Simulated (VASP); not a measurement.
BP, 4 atoms in the cell. The cell holds a slab with vacuum, 4 atoms: a = 3.206 Å, b = 3.206 Å, c = 17.500 Å, α = 90.00°, β = 90.00°, γ = 120.00°.  This cell differs from its parent crystal: layers slid over each other.

```yaml
Program: VASP 6.6.1
Task: single point
Functional: PBE
Dispersion: D3(BJ)
Potentials_or_basis: VASP PAW PBE potentials, release 64 (B, P)
Cutoff: 420 eV
k_mesh: 9 × 9 × 1
Occupations: gaussian, width 0.05 eV
Spin: no spin polarisation
Dipole_correction: yes
Further_INCAR_settings: ALGO = Normal; EDIFF = 1e-06; NBANDS = 16; NELMDL = -8
```

Potentials or basis: VASP PAW PBE potentials, release 64 (B, P).

Run with:

```sh
$ cat potpaw_PBE.64/B/POTCAR potpaw_PBE.64/P/POTCAR > POTCAR
$ mpirun -np 1 vasp_std > vasp.out
```

Hardware: 1 thread of Intel Xeon 8481C, on a shared host.

Q: How long does it take, and how much memory?

A: It took 46 s on 1 thread of Intel Xeon 8481C, with other jobs on the host, peak memory 0.26 GiB. Counts: scf iterations 24, k points 25.
